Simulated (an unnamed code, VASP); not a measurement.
One calculation of CaCu3C2, two programs

```
CELL_PARAMETERS angstrom
-2.65910 2.65910 3.54803
2.65910 -2.65910 3.54803
2.65910 2.65910 -3.54803
ATOMIC_POSITIONS crystal
Ca 0.00000 0.00000 0.00000
Cu 0.50000 0.00000 0.50000
Cu 0.00000 0.50000 0.50000
Cu 0.50000 0.50000 0.00000
C 0.75000 0.25000 0.50000
C 0.25000 0.75000 0.50000
```

Alike in both runs: functional PBE; k mesh 10 × 10 × 10; occupations gaussian, width 0.1 eV; no spin polarisation.

The unnamed code relaxed the structure, and its values are those at the end. VASP's run is a single point on that final structure, the one shown.

|  | VASP | unnamed code |
| --- | --- | --- |
| version | VASP 6.6.1 | unnamed code |
| potentials or method | VASP PAW PBE potentials, release 64 (Ca_sv, Cu, C) | scalar-relativistic, plane waves, PAW |
| plane-wave cutoff (eV) | 520 | 420 |
| valence electrons in the cell | 51 | 75 |

```csv
,VASP,unnamed code,unnamed code less VASP
gap on the k mesh at the Fermi level (eV),none,none,-
pressure (GPa),0.2,0.0,-0.23
```

A gap of «none» marks a metal or a gap that the smearing closes. VASP's potentials hold 51 valence electrons a cell and the unnamed code's 75, so a difference there can come from the potentials and not from the codes.

Run times:

|  | unnamed code | VASP |
| --- | --- | --- |
| wall time | 105 s | not given |
| run on | 1 thread | 1 core |
| processor | Arm Neoverse V1 | Intel Xeon Platinum 8488C (Sapphire Rapids) |
| launch command | `dft run input.yaml --threads 1 --pin off --max-ram 2560MiB --backend cpu --events-out ev --progress --plain --runs-dir out` | `mpirun -np 1 vasp_std > vasp.out` |

Each time is that of a single run on a host shared with other jobs, which can slow it. The unnamed code's time covers its whole relaxation, of 4 steps. The unnamed code was a development build. These times show the scale of the cost.
